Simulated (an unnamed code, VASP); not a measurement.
P in VASP and in the unnamed code

```
P
1.0
     4.27917    0.00000    0.00000
    -2.13958    3.70587    0.00000
     0.00000    0.00000    7.06062
P
4
Direct
  0.33333 0.66667 0.43750
  0.66667 0.33333 0.93750
  0.66667 0.33333 0.56250
  0.33333 0.66667 0.06250
```

Alike in both runs: task relaxation of cell and atoms; functional PBEsol; k mesh 6 × 6 × 4; occupations gaussian, width 0.1 eV; no spin polarisation.

|  | VASP | unnamed code |
| --- | --- | --- |
| version | VASP 6.6.1 | unnamed code |
| potentials or method | VASP PAW PBE potentials, release 64 (P), cutoff 600 eV | scalar-relativistic, plane waves, PAW |
| valence electrons in the cell | 20 | 20 |

```csv
,VASP,unnamed code,unnamed code less VASP
"gap on the k mesh at the Fermi level, each at its own relaxed structure (eV)",none,none,-
relaxed volume (Å³/atom),16.50,16.42,-0.083
relaxed length of the cell vector where the two differ most in proportion (Å),4.025,4.016,-0.0086
```

VASP's potentials were made for PBE, not for PBEsol. A gap of «none» marks a metal or a gap that the smearing closes.

Noted on VASP's run: the volume moved by over 15 %; too few bands were computed for a metal, which touches its energy and stress.
